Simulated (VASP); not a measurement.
## AgCl: relaxation of the atoms with PBE+D3(BJ)

System: AgCl, a slab with vacuum.

```
Ag Cl
1.0
     7.79325    0.00000    0.00000
     0.00000    5.51066    0.00000
     0.00000    0.00000   21.84494
Ag Cl
8 8
Cartesian
  1.9483 0.0000 8.0000
  5.8449 0.0000 8.0000
  3.8966 2.7553 9.9483
  0.0000 2.7553 9.9483
  5.8449 0.0000 11.8966
  1.9483 0.0000 11.8966
  0.0000 2.7553 13.8449
  3.8966 2.7553 13.8449
  1.9483 2.7553 8.0000
  5.8449 2.7553 8.0000
  3.8966 0.0000 9.9483
  0.0000 0.0000 9.9483
  5.8449 2.7553 11.8966
  1.9483 2.7553 11.8966
  0.0000 0.0000 13.8449
  3.8966 0.0000 13.8449
```

- Program: VASP 6.6.1
- Task: relaxation of the atoms
- Functional: PBE
- Dispersion: D3(BJ)
- Potentials or basis: VASP PAW PBE potentials, release 64 (Ag, Cl)
- Cutoff: 520 eV
- k mesh: 2 × 3 × 1
- Occupations: gaussian, width 0.05 eV
- Spin: no spin polarisation
- Dipole correction: yes
- Atoms held fixed (from 0): [0, 1, 2, 3, 8, 9, 10, 11]
- Further INCAR settings: LREAL = Auto; ALGO = Normal; EDIFF = 1e-07; IBRION = 2; EDIFFG = -0.03; NSW = 90

```
Energy gained by relaxing  : 4.5 meV/atom
Ionic steps                : 11
Band gap on the k mesh     : 1.20 eV
Dispersion energy per atom : -0.244 eV
```

The path:
```csv
step,energy change (eV),largest force on free atoms (eV/Å),pressure (GPa)
1,0.0000,0.3052,-0.73
2,-0.0161,0.2606,-0.72
3,-0.0483,0.1465,-0.67
4,-0.0333,0.3637,-0.53
5,-0.0558,0.1228,-0.63
6,-0.0610,0.0886,-0.63
7,-0.0678,0.0657,-0.62
8,-0.0660,0.1132,-0.61
9,-0.0695,0.0840,-0.62
10,-0.0718,0.0419,-0.63
11,-0.0724,0.0135,-0.65
```

Final structure:
```yaml
crystal:
  lattice:
    - [7.79325, 0.00000, 0.00000]
    - [0.00000, 5.51066, 0.00000]
    - [0.00000, 0.00000, 21.84494]
  atoms:
    - { symbol: Ag, position: [0.25000, 0.00000, 0.36622] }
    - { symbol: Ag, position: [0.75000, 0.00000, 0.36622] }
    - { symbol: Ag, position: [0.50000, 0.50000, 0.45541] }
    - { symbol: Ag, position: [0.00000, 0.50000, 0.45541] }
    - { symbol: Ag, position: [0.75000, 0.00000, 0.55066] }
    - { symbol: Ag, position: [0.25000, 0.00000, 0.55066] }
    - { symbol: Ag, position: [0.00000, 0.50000, 0.62777] }
    - { symbol: Ag, position: [0.50000, 0.50000, 0.62777] }
    - { symbol: Cl, position: [0.25000, 0.50000, 0.36622] }
    - { symbol: Cl, position: [0.75000, 0.50000, 0.36622] }
    - { symbol: Cl, position: [0.50000, 0.00000, 0.45541] }
    - { symbol: Cl, position: [0.00000, 0.00000, 0.45541] }
    - { symbol: Cl, position: [0.75000, 0.50000, 0.54531] }
    - { symbol: Cl, position: [0.25000, 0.50000, 0.54531] }
    - { symbol: Cl, position: [0.00000, 0.00000, 0.63725] }
    - { symbol: Cl, position: [0.50000, 0.00000, 0.63725] }
```

Levels at points of the mesh, in eV from the valence-band top:
```tsv
k point	band 68	band 69	band 70	band 71	band 72	band 73	band 74	band 75	band 76	band 77
(0.00, 0.00, 0.00)	-1.10	-0.28	-0.28	-0.22	-0.02	1.20	1.86	2.79	2.86	3.73
(0.50, 0.00, 0.00)	-1.22	-0.55	-0.55	-0.51	-0.51	2.21	2.21	2.52	2.52	3.87
```

It took 13 min on 1 × NVIDIA H100 80GB with 1 thread of AMD EPYC 7R13 Processor (Zen 3), with other jobs on the host, peak memory 1.7 GiB.
